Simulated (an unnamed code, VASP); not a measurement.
# Two plane-wave programs on Ti2C5

```
CELL_PARAMETERS angstrom
2.62570 0.01085 0.24491
0.01867 4.32383 -0.32229
0.68576 -0.52465 6.30906
ATOMIC_POSITIONS crystal
Ti 0.57766 0.20533 0.33711
Ti 0.42234 0.79467 0.66289
C 0.24503 0.08647 0.01041
C 0.25072 0.42130 0.99887
C 0.75497 0.91353 0.98959
C 0.74928 0.57870 0.00113
C 0.00000 0.00000 0.50000
```

Alike in both runs: functional PBE; k mesh 6 × 4 × 3; occupations gaussian, width 0.2 eV; no spin polarisation.

The unnamed code relaxed the structure, and its values are those at the end. VASP's run is a single point on that final structure, the one shown.

```csv
,VASP,unnamed code
version,VASP 6.6.1,unnamed code
potentials or method,"VASP PAW PBE potentials, release 64 (Ti_sv, C)","scalar-relativistic, plane waves, PAW"
plane-wave cutoff (eV),600,420
valence electrons in the cell,44,44
```

VASP gave:

| Quantity | Value |
| --- | --- |
| gap on the k mesh at the Fermi level (eV) | none |
| pressure (GPa) | 0.0 |
| rms of the force components (eV/Å) | 0.008 |

Q: What did the unnamed code give for the same quantities?

A: gap on the k mesh at the Fermi level (eV): none; pressure (GPa): 0.0; rms of the force components (eV/Å): 0.007.

A gap of «none» marks a metal or a gap that the smearing closes.

The k mesh is coarse, so the values compare programs but aren't converged.

Run times:

- unnamed code: 130 s of wall time on 1 thread of an Intel Xeon Platinum 8259CL (Skylake/Cascade Lake), started by `dft run input.yaml --threads 1 --pin off --max-ram 2560MiB --backend cpu --events-out ev --progress --plain --runs-dir out`.

Each time is that of a single run on a shared host, so it is rough. The unnamed code's time covers its whole relaxation, of 16 steps. The unnamed code was a development build.
